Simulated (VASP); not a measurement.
# P in VASP: single point with PBEsol+D4

Aim: the single point of P with PBEsol+D4.

Program: VASP 6.6.1. These are calculated values, not measurements. Logs are shortened: lines on timing, memory, paths and dates and some standing lists are left out, and cuts for length are marked.

### Step 1. The cell of the first run

The cell holds a slab with vacuum, 4 atoms: a = 3.192 Å, b = 4.450 Å, c = 23.613 Å, α = 90.00°, β = 90.00°, γ = 90.00°.

### Step 2. Single point, PBEsol+D4

The input, INCAR:

```
SYSTEM = P
ALGO = Normal
DIPOL = 0.5 0.5 0.618
EDIFF = 1E-6
ENCUT = 400
GGA = PS
GGA_COMPAT = .False.
IDIPOL = 3
ISIF = 2
ISMEAR = 0
IVDW = 13
LASPH = .True.
LCHARG = .False.
LDIPOL = .True.
LREAL = .False.
LWAVE = .False.
NBANDS = 18
NELM = 120
NELMDL = -8
PREC = Accurate
SIGMA = 0.04
```

The input, KPOINTS:

```
k-points
0
Gamma
  12 9 1
  0 0 0
```

The input, POSCAR:

```
P
1.0
    3.1924730731      0.0000000000      0.0000000000
    0.0000000000      4.4501139807      0.0000000000
    0.0000000000      0.0000000000     23.6130587181
P
4
Direct
    0.0000000000      0.5058148239      0.5716415840
    0.5000000000      0.9941851761      0.5716415840
    0.5000000000      0.0703658943      0.6634466475
    0.0000000000      0.4296341057      0.6634466475
```

Potentials or basis: VASP PAW PBE potentials, release 64 (P).

On the command line:

```
$ cat potpaw_PBE.64/P/POTCAR > POTCAR
$ mpirun -np 1 vasp_std > vasp.out
```

OUTCAR:

```text
SYSTEM = P
   EDIFF = 1E-6
   ENCUT = 400
   GGA = PS
   ISIF = 2
   ISMEAR = 0
   IVDW = 13
   LASPH = .True.
   LREAL = .False.
   NELM = 120
   NELMDL = -8
   PREC = Accurate

 ion  position               nearest neighbor table
   1  0.000  0.506  0.572-   4 2.19   2 2.70   2 2.70   2 2.78   2 2.78
   2  0.500  0.994  0.572-   3 2.19   1 2.70   1 2.70   1 2.78   1 2.78
   3  0.500  0.070  0.663-   2 2.19   4 2.26   4 2.26
   4  0.000  0.430  0.663-   1 2.19   3 2.26   3 2.26

  LATTYP: Found a simple orthorhombic cell.
 ALAT       =     3.1924730731
 B/A-ratio  =     1.3939393939
 C/A-ratio  =     7.3964785849

  Lattice vectors:

 A1 = (   3.1924730731,   0.0000000000,   0.0000000000)
 A2 = (   0.0000000000,   4.4501139807,   0.0000000000)
 A3 = (   0.0000000000,   0.0000000000,  23.6130587181)

Analysis of symmetry for initial positions (statically):
=====================================================================
 Subroutine PRICEL returns:
 Original cell was already a primitive cell.

 Routine SETGRP: Setting up the symmetry group for a
 simple orthorhombic supercell.

 Subroutine GETGRP returns: Found  4 space group operations
 (whereof  2 operations were pure point group operations)
 out of a pool of  8 trial point group operations.

The static configuration has the point symmetry C_1h.
 The point group associated with its full space group is C_2v.

Analysis of symmetry for dynamics (positions and initial velocities):
=====================================================================
 Subroutine PRICEL returns:
 Original cell was already a primitive cell.

 Routine SETGRP: Setting up the symmetry group for a
 simple orthorhombic supercell.

 Subroutine GETGRP returns: Found  4 space group operations
 (whereof  2 operations were pure point group operations)
 out of a pool of  8 trial point group operations.

The dynamic configuration has the point symmetry C_1h.
 The point group associated with its full space group is C_2v.

 Subroutine INISYM returns: Found  4 space group operations
 (whereof  2 operations are pure point group operations),
 and found     1 'primitive' translations

----------------------------------------------------------------------------------------

                                     Primitive cell

  volume of cell :     335.4676

  direct lattice vectors                    reciprocal lattice vectors
     3.192473073  0.000000000  0.000000000     0.313236784  0.000000000  0.000000000
     0.000000000  4.450113981  0.000000000     0.000000000  0.224713345  0.000000000
     0.000000000  0.000000000 23.613058718     0.000000000  0.000000000  0.042349448

  length of vectors
     3.192473073  4.450113981 23.613058718     0.313236784  0.224713345  0.042349448

  position of ions in fractional coordinates (direct lattice)
     0.000000000  0.505814824  0.571641584
     0.500000000  0.994185176  0.571641584
     0.500000000  0.070365894  0.663446648
     0.000000000  0.429634106  0.663446648

  ion indices of the primitive-cell ions
   primitive index   ion index
                 1           1
                 2           2
                 3           3
                 4           4

----------------------------------------------------------------------------------------

 KPOINTS: k-points

Automatic generation of k-mesh.
 Grid dimensions read from file:
 generate k-points for:   12    9    1

 Generating k-lattice:

  Cartesian coordinates                     Fractional coordinates (reciprocal lattice)
     0.026103065  0.000000000  0.000000000     0.083333333  0.000000000  0.000000000
     0.000000000  0.024968149  0.000000000     0.000000000  0.111111111  0.000000000
     0.000000000  0.000000000  0.042349448     0.000000000  0.000000000  1.000000000

  Length of vectors
     0.026103065  0.024968149  0.042349448

  Shift w.r.t. Gamma in fractional coordinates (k-lattice)
     0.000000000  0.000000000  0.000000000

 Subroutine IBZKPT returns following result:
 ===========================================

 Found     35 irreducible k-points:

 Following reciprocal coordinates:
            Coordinates               Weight
  0.000000  0.000000  0.000000      1.000000
  0.083333  0.000000  0.000000      2.000000
  0.166667  0.000000  0.000000      2.000000
  0.250000  0.000000  0.000000      2.000000
  0.333333  0.000000  0.000000      2.000000
  0.416667  0.000000  0.000000      2.000000
[... 16 lines left out ...]
  0.083333  0.333333  0.000000      4.000000
  0.166667  0.333333  0.000000      4.000000
 [... further k-points ...]
   k-points           NKPTS =     35   k-points in BZ     NKDIM =     35   number of bands    NBANDS=     18
   number of dos      NEDOS =    301   number of ions     NIONS =      4
   total plane-waves  NPLWV = 115200
   dimension x,y,z NGX =    24 NGY =   30 NGZ =  160
   dimension x,y,z NGXF=    48 NGYF=   60 NGZF=  320
   ions per type =               4
   NGX,Y,Z   is equivalent  to a cutoff of  12.50, 11.21, 11.26 a.u.
   NGXF,Y,Z  is equivalent  to a cutoff of  25.00, 22.41, 22.53 a.u.
 SYSTEM =  P
   PREC   = accura    normal or accurate (medium, high low for compatibility)
   ISTART =      0    job   : 0-new  1-cont  2-samecut
   ICHARG =      2    charge: 1-file 2-atom 10-const
   ISPIN  =      1    spin polarized calculation?
   LNONCOLLINEAR =      F non collinear calculations
   LSORBIT =      F    spin-orbit coupling
   LASPH  =      T    aspherical Exc in radial PAW
   ENCUT  =  400.0 eV  29.40 Ry    5.42 a.u.   5.21  7.26 38.51*2*pi/ulx,y,z
   NELM   =    120;   NELMIN=  2; NELMDL= -8     # of ELM steps
   EDIFF  = 0.1E-05   stopping-criterion for ELM
   LREAL  =      F    real-space projection
[... 7 lines left out ...]
   TEBEG  =    0.0;   TEEND  =   0.0 temperature during run
   PSTRESS=    0.0 pullay stress
   NELECT =      20.0000    total number of electrons
   NUPDOWN=      -1.0000    fix difference up-down
   EMIN   =  10.00;   EMAX   =-10.00  energy-range for DOS
   EFERMI =   0.00;   METHOD = LEGACY
   ISMEAR =     0;   SIGMA  =   0.04  broadening in eV -4-tet -1-fermi 0-gaus
   EFERMI_NEDOS =   21; number of points for ismear=-14 and -15
   IALGO  =     38    algorithm
   IMIX   =      4    mixing-type and parameters
     AMIX     =   0.40;   BMIX     =  1.00
     AMIX_MAG =   1.60;   BMIX_MAG =  1.00
  volume/ion in A,a.u.               =      83.87       565.96
  Fermi-wavevector in a.u.,A,eV,Ry     =   0.639540  1.208556  5.564944  0.409012
  Thomas-Fermi vector in A             =   1.705249
   LORBIT       =      0    0 simple, 1 ext, 2 COOP (PROOUT), +10 PAW based schemes
   GGA     = PS    functional components
   LHFCALC =     F    Hartree Fock is set to
   AEXX    =    0.0000 exact exchange contribution
   IVDW    =    13    specifies the selected vdW correction
   LEPSILON=     F    determine dielectric tensor
   LRPA    =     F    only Hartree local field effects (RPA)
 non-spin polarized calculation
 Gauss-broadening in eV      SIGMA  =   0.04
  energy-cutoff  :      400.00
  volume of cell :      335.47
 maximum number of plane-waves:      6130
 NGX is ok and might be reduce to    24

 dipolmoment           0.000000      0.000000     -0.016947 electrons x Angstroem

 number of electron      19.9999999 magnetization

 dipolmoment           0.000000      0.000000      0.013067 electrons x Angstroem

 Free energy of the ion-electron system (eV)
  ---------------------------------------------------
  ext. energy  EPLUGINS =         0.00000000
  ---------------------------------------------------
  free energy    TOTEN  =       -21.62689235 eV

  energy without entropy =      -21.62583839  energy(sigma->0) =      -21.62636537

 E-fermi :  -2.2635     XC(G=0):  -2.6988

 val. band max:       -2.3053333198   @ k =   0.0833   0.1111   0.0000
 cond. band min:      -2.2501831482   @ k =   0.0833   0.4444   0.0000
 fundamental gap:      0.0551501717
 Fermi energy:        -2.2634523079

 k-point     1 :       0.0000    0.0000    0.0000
  band No.  band energies     occupation
      1     -17.2847      2.00000
      2     -13.8167      2.00000
      3     -11.6633      2.00000
      4      -7.8955      2.00000
      5      -7.6173      2.00000
      6      -7.2612      2.00000
[... 10 lines left out ...]
     17       2.7318      0.00000
     18       3.0341      0.00000

 k-point     2 :       0.0833    0.0000    0.0000
  band No.  band energies     occupation
      1     -17.1973      2.00000
      2     -13.7274      2.00000
      3     -11.6787      2.00000
      4      -7.8073      2.00000
      5      -7.5452      2.00000
      6      -7.2738      2.00000
[... 10 lines left out ...]
     17       2.7033      0.00000
     18       3.1086      0.00000

 k-point     3 :       0.1667    0.0000    0.0000
  band No.  band energies     occupation
      1     -16.9362      2.00000
      2     -13.4605      2.00000
      3     -11.7688      2.00000
      4      -7.5440      2.00000
      5      -7.4157      2.00000
      6      -7.3346      2.00000
[... 10 lines left out ...]
     17       2.7841      0.00000
     18       3.0194      0.00000

 k-point     4 :       0.2500    0.0000    0.0000
  band No.  band energies     occupation
      1     -16.5062      2.00000
      2     -13.0196      2.00000
      3     -12.0550      2.00000
      4      -7.9760      2.00000
      5      -7.1098      2.00000
      6      -7.0077      2.00000
[... 375 lines left out ...]
      4      -9.7586      2.00000
      5      -6.8422      2.00000
      6      -5.3432      2.00000
[... 10 lines left out ...]
     17       2.8203      0.00000
     18       3.3244      0.00000

 k-point    23 :       0.0833    0.3333    0.0000
  band No.  band energies     occupation
      1     -16.7206      2.00000
      2     -14.0422      2.00000
      3     -12.4908      2.00000
      4      -9.6995      2.00000
      5      -6.7785      2.00000
      6      -5.7447      2.00000
[... 10 lines left out ...]
     17       2.9188      0.00000
     18       3.4269      0.00000

 k-point    24 :       0.1667    0.3333    0.0000
  band No.  band energies     occupation
      1     -16.4654      2.00000
      2     -13.8455      2.00000
      3     -12.2936      2.00000
      4      -9.5493      2.00000
      5      -6.8275      2.00000
      6      -6.5675      2.00000
[... 10 lines left out ...]
     17       3.4774      0.00000
     18       3.6105      0.00000

 [... further k-points ...]

------------------------ aborting loop because EDIFF is reached ----------------------------------------

 vacuum level on the upper side and lower side of the slab       (xc-potential included)         0.070        -0.093

  DFT-D4 for vdW energy calculation

  Edisp (eV):   -0.55336

  FORCE on cell =-STRESS in cart. coord.  units (eV):
  Direction    XX          YY          ZZ          XY          YZ          ZX
  --------------------------------------------------------------------------------------
  -------------------------------------------------------------------------------------
  Total      -2.03150    -4.84807     0.53177     0.00000     0.00000     0.00000
  in kB      -9.70233   -23.15416     2.53970     0.00000     0.00000     0.00000
  external pressure =      -10.11 kB  Pullay stress =        0.00 kB

 VOLUME and BASIS-vectors are now :
 -----------------------------------------------------------------------------
  energy-cutoff  :      400.00
  volume of cell :      335.47
      direct lattice vectors                 reciprocal lattice vectors
     3.192473073  0.000000000  0.000000000     0.313236784  0.000000000  0.000000000
     0.000000000  4.450113981  0.000000000     0.000000000  0.224713345  0.000000000
     0.000000000  0.000000000 23.613058718     0.000000000  0.000000000  0.042349448

 POSITION                                       TOTAL-FORCE (eV/Angst)
 -----------------------------------------------------------------------------------
      0.00000      2.25093     13.49821         0.000000      0.595549     -0.124101
      1.59624      4.42424     13.49821         0.000000     -0.595549     -0.124101
      1.59624      0.31314     15.66600         0.000000      0.067906      0.124101
      0.00000      1.91192     15.66600         0.000000     -0.067906      0.124101
 -----------------------------------------------------------------------------------
    total drift:                               -0.000000     -0.000000      0.000268

  FREE ENERGIE OF THE ION-ELECTRON SYSTEM (eV)
  ---------------------------------------------------
  free  energy   TOTEN  =       -22.1802530304 eV

  energy  without entropy=      -22.1791990746  energy(sigma->0) =      -22.17972605

 vacuum level on the upper side and lower side of the slab         2.491         2.320
```

Wall time 5.1 min (1 thread of Intel Xeon 8481C, shared host); peak memory 0.37 GiB.

Results:

| Property | Result |
| --- | --- |
| Free energy | -22.1803 eV |
| Largest force | 0.608 eV/Å |
| Band gap on the k mesh | zero (bands 10 and 11 overlap by 1.27 eV) |
| Dispersion energy per atom | -0.138 eV |

Forces in eV/Å, atoms in the order of the input:
```
P    0.000  0.596 -0.124
P    0.000 -0.596 -0.124
P    0.000  0.068  0.124
P    0.000 -0.068  0.124
```

Caveat: the PAW data sets were made with another functional, which shifts forces and pressure a little.

The gap in the log of VASP goes by the Fermi energy; the results here count the filled bands.